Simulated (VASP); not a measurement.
Wanted: the native input for a VASP 6.6.1 run.

```yaml
Task: relaxation of cell and atoms
Functional: PBE
Potentials_or_basis: VASP PAW PBE potentials, release 64 (Nb_sv, Te)
Cutoff: 500 eV
k_mesh: 6 × 6 × 6
Occupations: gaussian, width 0.1 eV
Spin: no spin polarisation
Dipole_correction: no
Further_INCAR_settings: ALGO = Normal; EDIFF = 1e-07; IBRION = 2; EDIFFG = -0.04; NSW = 90; ISIF = 3
```

The structure of NbTe lies in POSCAR:

```
NbTe
1.0
    0.0000000000      3.0138963000      3.0138963000
    3.0138963000      0.0000000000      3.0138963000
    3.0138963000      3.0138963000      0.0000000000
Nb Te
1 1
Direct
    0.0000000000      0.0000000000      0.0000000000
    0.5000000000      0.5000000000      0.5000000000
```

The cell was generated, and may not be a known phase.

The input as run:

INCAR

```
PREC = Accurate ; ENCUT = 500
EDIFF = 1E-7 ; ISMEAR = 0
SIGMA = 0.1 ; LREAL = False
LASPH = True ; NELM = 120
ALGO = Normal ; ISIF = 3
LWAVE = False ; LCHARG = False
GGA = PE ; IBRION = 2
NSW = 90 ; EDIFFG = -0.04
GGA_COMPAT = False ; NELMIN = 4
```

KPOINTS

```
Automatic mesh
0
Gamma
  6 6 6
```

Potentials or basis: VASP PAW PBE potentials, release 64 (Nb_sv, Te).

Run with:

```console
$ cat potpaw_PBE.64/Nb_sv/POTCAR potpaw_PBE.64/Te/POTCAR > POTCAR
$ mpirun -np 1 vasp_std > vasp.out
```

Results of the run:

```yaml
Relaxed_volume: 22.94 Å³/atom
Relaxed_cell: a = 4.019 Å, b = 4.019 Å, c = 4.019 Å, α = 60.00°, β = 60.00°, γ = 60.00°
Space_group_after_relaxing_to_0.1_Å: Fm-3m (No. 225)
Energy_gained_by_relaxing: 196.6 meV/atom
Ionic_steps: 4
Pressure_after_relaxing: 0.0 GPa
```

Caveat: the volume moved by over 15 % at a fixed basis, so the end points are rough; the highest band is partly filled, so the run has too few bands.

Run time: 38 s on 1 thread of Intel(R) Xeon(R) Processor (Emerald Rapids), on a shared host, peak memory 0.19 GiB.
